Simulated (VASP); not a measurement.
# C (C2) in VASP: single point with PBE

Aim: the single point of C with PBE.

All numbers are computed with VASP 6.6.1; they aren't measurements. Logs are shortened: lines on timing, memory, paths and dates and some standing lists are left out, and cuts for length are marked.

### Step 1. The cell of the first run

It takes space group C2 (No. 5, monoclinic). Conventional cell: a = 3.772 Å, b = 6.261 Å, c = 2.479 Å, α = 90.00°, β = 111.89°, γ = 90.00°. Within 1.9 Å of C (site symmetry 1) lie 4 C at 1.46 to 1.58 Å. Within 2.0 Å of C (site symmetry 2) lie 4 C at 1.53 to 1.55 Å. C (site symmetry 2) has 4 C at 1.53 to 1.58 Å within 2.0 Å.

The cell was generated, and may not be a known phase.

### Step 2. Single point, PBE

Contents of INCAR:

```
PREC = Accurate ; ENCUT = 600
EDIFF = 1E-6 ; ISMEAR = 0
SIGMA = 0.1 ; LREAL = False
LASPH = True ; NELM = 120
ALGO = Normal ; ISIF = 2
LWAVE = False ; LCHARG = False
GGA = PE ; NBANDS = 16
GGA_COMPAT = False
```

Contents of KPOINTS:

```
regular mesh
0
Gamma
  6 6 8
```

Contents of POSCAR:

```
C
1.0
    1.8857934254     -3.1304723809      0.0264942394
    1.8857934254      3.1304723809      0.0264942394
   -0.9564171064      0.0000000000      2.2869408160
C
4
Direct
    0.8138214191      0.4353424215      0.8057925413
    0.0566764875      0.9433235125      0.0000000000
    0.5646575785      0.1861785809      0.1942074587
    0.9139395949      0.0860604051      0.5000000000
```

Potentials or basis: VASP PAW PBE potentials, release 64 (C).

Command:

```
> cat potpaw_PBE.64/C/POTCAR > POTCAR
> mpirun -np 1 vasp_std > vasp.out
```

OUTCAR:

```text
PREC = Accurate
   ENCUT = 600
   EDIFF = 1E-6
   ISMEAR = 0
   LREAL = False
   LASPH = True
   NELM = 120
   ISIF = 2
   GGA = PE

 ion  position               nearest neighbor table
   1  0.814  0.435  0.806-   3 1.46   2 1.55   3 1.58   4 1.58
   2  0.057  0.943  0.000-   4 1.53   4 1.53   3 1.55   1 1.55
   3  0.565  0.186  0.194-   1 1.46   2 1.55   1 1.58   4 1.58
   4  0.914  0.086  0.500-   2 1.53   2 1.53   3 1.58   1 1.58

  LATTYP: Found a base centered monoclinic cell.
 ALAT       =     3.7719590602
 B/A-ratio  =     1.6598655133
 C/A-ratio  =     0.6571855953
 COS(beta)  =    -0.3728283920

  Lattice vectors:

 A1 = (   1.8857934254,  -3.1304723809,   0.0264942394)
 A2 = (   1.8857934254,   3.1304723809,   0.0264942394)
 A3 = (  -0.9564171064,   0.0000000000,   2.2869408160)

Analysis of symmetry for initial positions (statically):
=====================================================================
 Subroutine PRICEL returns:
 Original cell was already a primitive cell.

 Routine SETGRP: Setting up the symmetry group for a
 base centered monoclinic supercell.

 Subroutine GETGRP returns: Found  2 space group operations
 (whereof  2 operations were pure point group operations)
 out of a pool of  4 trial point group operations.

The static configuration has the point symmetry C_2 .

Analysis of symmetry for dynamics (positions and initial velocities):
=====================================================================
 Subroutine PRICEL returns:
 Original cell was already a primitive cell.

 Routine SETGRP: Setting up the symmetry group for a
 base centered monoclinic supercell.

 Subroutine GETGRP returns: Found  2 space group operations
 (whereof  2 operations were pure point group operations)
 out of a pool of  4 trial point group operations.

The dynamic configuration has the point symmetry C_2 .

 Subroutine INISYM returns: Found  2 space group operations
 (whereof  2 operations are pure point group operations),
 and found     1 'primitive' translations

----------------------------------------------------------------------------------------

                                     Primitive cell

  volume of cell :      27.1602

  direct lattice vectors                    reciprocal lattice vectors
     1.885793425 -3.130472381  0.026494239     0.263591638 -0.159720304  0.110236150
     1.885793425  3.130472381  0.026494239     0.263591638  0.159720304  0.110236150
    -0.956417106  0.000000000  2.286940816    -0.006107425  0.000000000  0.434711186

  length of vectors
     3.654692342  3.654692342  2.478877161     0.327327261  0.327327261  0.434754087

  position of ions in fractional coordinates (direct lattice)
     0.813821419  0.435342422  0.805792541
     0.056676487  0.943323513  0.000000000
     0.564657578  0.186178581  0.194207459
     0.913939595  0.086060405  0.500000000

  ion indices of the primitive-cell ions
   primitive index   ion index
                 1           1
                 2           2
                 3           3
                 4           4

----------------------------------------------------------------------------------------

 KPOINTS: regular mesh

Automatic generation of k-mesh.
 Grid dimensions read from file:
 generate k-points for:    6    6    8

 Generating k-lattice:

  Cartesian coordinates                     Fractional coordinates (reciprocal lattice)
     0.043931940 -0.026620051  0.018372692     0.166666667  0.000000000  0.000000000
     0.043931940  0.026620051  0.018372692     0.000000000  0.166666667  0.000000000
    -0.000763428  0.000000000  0.054338898     0.000000000  0.000000000  0.125000000

  Length of vectors
     0.054554543  0.054554543  0.054344261

  Shift w.r.t. Gamma in fractional coordinates (k-lattice)
     0.000000000  0.000000000  0.000000000

 Subroutine IBZKPT returns following result:
 ===========================================

 Found     89 irreducible k-points:

 Following reciprocal coordinates:
            Coordinates               Weight
  0.000000  0.000000  0.000000      1.000000
  0.166667  0.000000  0.000000      4.000000
  0.333333 -0.000000 -0.000000      4.000000
  0.500000  0.000000  0.000000      2.000000
  0.166667  0.166667  0.000000      2.000000
  0.333333  0.166667  0.000000      4.000000
[... 16 lines left out ...]
 -0.333333  0.166667  0.125000      4.000000
 -0.166667  0.166667  0.125000      4.000000
 [... further k-points ...]
   k-points           NKPTS =     89   k-points in BZ     NKDIM =     89   number of bands    NBANDS=     16
   number of dos      NEDOS =    301   number of ions     NIONS =      4
   total plane-waves  NPLWV =  18000
   dimension x,y,z NGX =    30 NGY =   30 NGZ =   20
   dimension x,y,z NGXF=    60 NGYF=   60 NGZF=   40
   ions per type =               4
   NGX,Y,Z   is equivalent  to a cutoff of  13.65, 13.65, 13.41 a.u.
   NGXF,Y,Z  is equivalent  to a cutoff of  27.29, 27.29, 26.83 a.u.
 SYSTEM =  unknown system
   PREC   = accura    normal or accurate (medium, high low for compatibility)
   ISTART =      0    job   : 0-new  1-cont  2-samecut
   ICHARG =      2    charge: 1-file 2-atom 10-const
   ISPIN  =      1    spin polarized calculation?
   LNONCOLLINEAR =      F non collinear calculations
   LSORBIT =      F    spin-orbit coupling
   LASPH  =      T    aspherical Exc in radial PAW
   ENCUT  =  600.0 eV  44.10 Ry    6.64 a.u.   7.30  7.30  4.95*2*pi/ulx,y,z
   NELM   =    120;   NELMIN=  2; NELMDL= -5     # of ELM steps
   EDIFF  = 0.1E-05   stopping-criterion for ELM
   LREAL  =      F    real-space projection
   EDIFFG = 0.1E-04   stopping-criterion for IOM
   NSW    =      0    number of steps for IOM
   IBRION =     -1    ionic relax: 0-MD 1-quasi-New 2-CG
   NFREE  =      0    steps in history (QN), initial steepest desc. (CG)
   ISIF   =      2    stress and relaxation
   ISYM   =      2    0-nonsym 1-usesym 2-fastsym
   POTIM  = 0.5000    time-step for ionic-motion
   TEBEG  =    0.0;   TEEND  =   0.0 temperature during run
   PSTRESS=    0.0 pullay stress
   NELECT =      16.0000    total number of electrons
   NUPDOWN=      -1.0000    fix difference up-down
   EMIN   =  10.00;   EMAX   =-10.00  energy-range for DOS
   EFERMI =   0.00;   METHOD = LEGACY
   ISMEAR =     0;   SIGMA  =   0.10  broadening in eV -4-tet -1-fermi 0-gaus
   EFERMI_NEDOS =   21; number of points for ismear=-14 and -15
   IALGO  =     38    algorithm
   IMIX   =      4    mixing-type and parameters
     AMIX     =   0.40;   BMIX     =  1.00
     AMIX_MAG =   1.60;   BMIX_MAG =  1.00
  volume/ion in A,a.u.               =       6.79        45.82
  Fermi-wavevector in a.u.,A,eV,Ry     =   1.372368  2.593399 25.625112  1.883393
  Thomas-Fermi vector in A             =   2.497981
   LORBIT       =      0    0 simple, 1 ext, 2 COOP (PROOUT), +10 PAW based schemes
   GGA     = PE    functional components
   LHFCALC =     F    Hartree Fock is set to
   AEXX    =    0.0000 exact exchange contribution
   IVDW    =     0    specifies the selected vdW correction
   LEPSILON=     F    determine dielectric tensor
   LRPA    =     F    only Hartree local field effects (RPA)
 non-spin polarized calculation
 Gauss-broadening in eV      SIGMA  =   0.10
  energy-cutoff  :      600.00
  volume of cell :       27.16
 maximum number of plane-waves:       919
 NGX is ok and might be reduce to    30

 number of electron      16.0000000 magnetization

 Free energy of the ion-electron system (eV)
  ---------------------------------------------------
  ext. energy  EPLUGINS =         0.00000000
  ---------------------------------------------------
  free energy    TOTEN  =       -33.17967709 eV

  energy without entropy =      -33.17967700  energy(sigma->0) =      -33.17967704

 E-fermi :   7.9156     XC(G=0): -12.0165

 val. band max:        7.6261219646   @ k =   0.5000   0.5000   0.0000
 cond. band min:       8.2050412638   @ k =  -0.0000  -0.0000   0.5000
 fundamental gap:      0.5789192993
 Fermi energy:         7.9155819753

 k-point     1 :       0.0000    0.0000    0.0000
  band No.  band energies     occupation
      1     -13.5250      2.00000
      2      -5.4712      2.00000
      3      -2.6085      2.00000
      4      -1.4005      2.00000
      5       2.4730      2.00000
      6       2.4868      2.00000
[... 8 lines left out ...]
     15      21.8651      0.00000
     16      22.5329      0.00000

 k-point     2 :       0.1667    0.0000    0.0000
  band No.  band energies     occupation
      1     -13.2670      2.00000
      2      -6.4674      2.00000
      3      -2.8396      2.00000
      4      -1.2329      2.00000
      5       2.5654      2.00000
      6       3.1691      2.00000
[... 8 lines left out ...]
     15      21.5716      0.00000
     16      21.9614      0.00000

 k-point     3 :       0.3333   -0.0000   -0.0000
  band No.  band energies     occupation
      1     -12.5874      2.00000
      2      -8.1432      2.00000
      3      -3.3755      2.00000
      4      -1.3240      2.00000
      5       2.7705      2.00000
      6       3.9011      2.00000
[... 8 lines left out ...]
     15      19.8277      0.00000
     16      21.6448      0.00000

 k-point     4 :       0.5000    0.0000    0.0000
  band No.  band energies     occupation
      1     -12.0639      2.00000
      2      -9.0555      2.00000
      3      -3.6106      2.00000
      4      -1.4589      2.00000
      5       2.6041      2.00000
      6       4.5630      2.00000
[... 8 lines left out ...]
     15      20.2761      0.00000
     16      21.4406      0.00000

 k-point     5 :       0.1667    0.1667    0.0000
  band No.  band energies     occupation
      1     -12.8061      2.00000
      2      -7.5165      2.00000
      3      -3.8632      2.00000
      4      -0.6046      2.00000
      5       2.5620      2.00000
      6       2.9731      2.00000
[... 8 lines left out ...]
     15      19.4052      0.00000
     16      21.3788      0.00000

 k-point     6 :       0.3333    0.1667    0.0000
  band No.  band energies     occupation
      1     -12.0896      2.00000
      2      -8.9145      2.00000
      3      -4.3578      2.00000
      4      -0.2433      2.00000
      5       2.5848      2.00000
      6       3.8271      2.00000
[... 8 lines left out ...]
     15      19.5840      0.00000
     16      21.4317      0.00000

 k-point     7 :       0.5000    0.1667    0.0000
  band No.  band energies     occupation
      1     -12.0157      2.00000
      2      -9.1815      2.00000
      3      -4.0789      2.00000
      4      -0.1851      2.00000
      5       2.7701      2.00000
      6       4.1911      2.00000
[... 8 lines left out ...]
     15      20.4625      0.00000
     16      21.5043      0.00000

 k-point     8 :      -0.3333    0.1667    0.0000
  band No.  band energies     occupation
      1     -12.7380      2.00000
      2      -8.0969      2.00000
      3      -3.0391      2.00000
      4      -0.3796      2.00000
      5       2.7556      2.00000
      6       3.4093      2.00000
[... 8 lines left out ...]
     15      21.5929      0.00000
     16      22.2573      0.00000

 k-point     9 :      -0.1667    0.1667    0.0000
  band No.  band energies     occupation
      1     -13.2452      2.00000
      2      -6.8639      2.00000
      3      -1.8891      2.00000
      4      -1.3412      2.00000
      5       2.2542      2.00000
      6       3.1887      2.00000
[... 8 lines left out ...]
     15      22.5563      0.00000
     16      22.6602      0.00000
[... 172 lines left out ...]
 k-point    19 :      -0.1667    0.0000    0.1250
  band No.  band energies     occupation
      1     -13.1058      2.00000
      2      -5.8866      2.00000
      3      -2.2674      2.00000
      4      -1.2217      2.00000
      5       1.7110      2.00000
      6       2.5081      2.00000
[... 8 lines left out ...]
     15      21.8853      0.00000
     16      22.7611      0.00000

 k-point    20 :       0.1667    0.1667    0.1250
  band No.  band energies     occupation
      1     -12.2293      2.00000
      2      -7.8839      2.00000
      3      -4.0010      2.00000
      4      -0.1136      2.00000
      5       0.6277      2.00000
      6       3.3139      2.00000
[... 8 lines left out ...]
     15      19.3567      0.00000
     16      21.3088      0.00000

 k-point    21 :       0.3333    0.1667    0.1250
  band No.  band energies     occupation
      1     -11.5890      2.00000
      2      -9.0274      2.00000
      3      -4.2877      2.00000
      4       0.1041      2.00000
      5       0.7812      2.00000
      6       4.0858      2.00000
[... 8 lines left out ...]
     15      19.9736      0.00000
     16      21.0938      0.00000

 k-point    22 :       0.5000    0.1667    0.1250
  band No.  band energies     occupation
      1     -11.8566      2.00000
      2      -8.8231      2.00000
      3      -3.6823      2.00000
      4       0.1911      2.00000
      5       1.0094      2.00000
      6       3.6021      2.00000
[... 8 lines left out ...]
     15      20.8261      0.00000
     16      21.3707      0.00000

 k-point    23 :      -0.3333    0.1667    0.1250
  band No.  band energies     occupation
      1     -12.5649      2.00000
      2      -7.7033      2.00000
      3      -2.4056      2.00000
      4      -0.2907      2.00000
      5       1.3088      2.00000
      6       2.5055      2.00000
[... 8 lines left out ...]
     15      21.6522      0.00000
     16      22.3473      0.00000

 k-point    24 :      -0.1667    0.1667    0.1250
  band No.  band energies     occupation
      1     -12.9260      2.00000
      2      -6.6928      2.00000
      3      -1.9524      2.00000
      4      -1.0911      2.00000
      5       1.5382      2.00000
      6       2.3540      2.00000
[... 8 lines left out ...]
     15      22.0285      0.00000
     16      22.3606      0.00000

 [... further k-points ...]
[... 5 lines left out ...]
  --------------------------------------------------------------------------------------
  -------------------------------------------------------------------------------------
  Total       -0.0341539      0.0178142      0.0690492      0.0000000      0.0000000     -0.0047885
  in kB       -2.0147359      1.0508565      4.0732041      0.0000000      0.0000000     -0.2824716
  external PRESSURE =       1.0364415 kB  Pullay stress =       0.0000000 kB

 VOLUME and BASIS-vectors are now :
 -----------------------------------------------------------------------------
  energy-cutoff  :      600.00
  volume of cell :       27.16
      direct lattice vectors                 reciprocal lattice vectors
     1.885793425 -3.130472381  0.026494239     0.263591638 -0.159720304  0.110236150
     1.885793425  3.130472381  0.026494239     0.263591638  0.159720304  0.110236150
    -0.956417106  0.000000000  2.286940816    -0.006107425  0.000000000  0.434711186

 POSITION                                       TOTAL-FORCE (eV/Angst)
 -----------------------------------------------------------------------------------
      1.58499     -1.18482      1.87590         0.017929      0.014111      0.032194
      1.88579      2.77562      0.02649        -0.000000     -0.017082      0.000000
      1.23018     -1.18482      0.46403        -0.017929      0.014111     -0.032194
      1.40758     -2.59165      1.16996        -0.000000     -0.011139     -0.000000
 -----------------------------------------------------------------------------------
    total drift:                               -0.000000     -0.000174     -0.000000

  FREE ENERGIE OF THE ION-ELECTRON SYSTEM (eV)
  ---------------------------------------------------
  free  energy   TOTEN  =       -33.1796770855 eV

  energy  without entropy=      -33.1796769955  energy(sigma->0) =      -33.17967704
```

Wall time 53 s (1 thread of Intel Xeon 8481C, shared host); peak memory 0.16 GiB.

Results:

- Free energy: -33.1797 eV
- Pressure: 0.1 GPa
- Largest force: 0.039 eV/Å
- Band gap on the k mesh: 0.58 eV (least direct gap 3.19 eV)

Forces in eV/Å, atoms in the order of the input:
```
C    0.018  0.014  0.032
C    0.000 -0.017  0.000
C   -0.018  0.014 -0.032
C    0.000 -0.011  0.000
```

Stress tensor (GPa, compression positive):
```
-0.20  0.00 -0.03
 0.00  0.11  0.00
-0.03  0.00  0.41
```
